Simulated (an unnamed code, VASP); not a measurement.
Ca in VASP and in the unnamed code

INCAR

```
SYSTEM = Ca
PREC     = Accurate       ! precision mode
ENCUT    = 520            ! plane-wave cutoff, eV
EDIFF    = 1E-6           ! SCF threshold, eV
ISMEAR   = -1             ! smearing method
SIGMA    = 0.05           ! smearing width, eV
LREAL    = .False.        ! projectors in reciprocal space
LASPH    = .True.         ! aspherical terms in the spheres
NELM     = 60             ! most SCF steps
ALGO     = Normal         ! electronic algorithm
ISIF     = 2              ! what is computed and relaxed
LWAVE    = .False.        ! write WAVECAR
LCHARG   = .True.         ! write CHGCAR
GGA      = CA             ! functional
LELF     = .True.         ! ELF
LVHAR    = .True.       
NBANDS   = 17             ! bands
```

File KPOINTS:

```
regular mesh
0
Gamma
  12 12 6
  0 0 0
```

File POSCAR:

```
Ca
1.0
    2.9860144516      0.0000000000      0.0000000000
   -1.4930072258      2.5859643711      0.0000000000
    0.0000000000      0.0000000000      4.9547808125
Ca
2
Direct
    0.3333333333      0.6666666667      0.2500000000
    0.6666666667      0.3333333333      0.7500000000
```

Input for the unnamed code:

```yaml
crystal:
  lattice:
    - [2.9860144516, 0.0, 0.0]
    - [-1.4930072258, 2.5859643711, 0.0]
    - [0.0, 0.0, 4.9547808125]
  atoms:
    - { symbol: Ca, position: [0.3333333333, 0.6666666667, 0.25] }
    - { symbol: Ca, position: [0.6666666667, 0.3333333333, 0.75] }
kpoints:
  mp_grid: { grid: [12, 12, 6] }
scf:
  occupations: { method: fermi_dirac, width: 0.05 }
hamiltonian:
  xc: lda
  pseudopotentials: { kind: paw }
output:
  forces: true
  stress: true
  eigenvalues: true
  populations: true
```

Change from the starting cell: volume scaled by 0.5, PAW files.

Alike in both runs: task single point; functional LDA; k mesh 12 × 12 × 6; occupations fermi-dirac, width 0.05 eV; no spin polarisation.

```csv
,VASP,unnamed code
version,VASP 6.6.1,unnamed code
potentials or method,"VASP PAW LDA potentials, release 64 (Ca_sv)","PAW with the unnamed code's default frozen-core files, scalar-relativistic"
plane-wave cutoff (eV),520,420
valence electrons in the cell,20,20
```

The unnamed code gave:

| Item | Value |
| --- | --- |
| pressure (GPa) | 34.1 |
| traceless stress, the component that is largest in VASP (GPa) | -0.12 |

Which values does VASP return?

Pressure (GPa): 34.2; traceless stress, the component that is largest in VASP (GPa): -0.19.

LDA's correlation is that of Perdew and Zunger in VASP and of Perdew and Wang (1992) in the unnamed code. Both programs put the cell under a high pressure, so it lies far from rest at this level.

How long it took:

- unnamed code: 3 s of wall time on 1 thread of an Arm Neoverse V1, started by `dft run input.yaml --threads 1 --pin off --max-ram 2048MiB --backend cpu --events-out ev --progress --plain --runs-dir out`.

Each time is that of a single run on a host shared with other jobs, which can slow it. A time includes anything else that the run computed. The unnamed code was a development build.
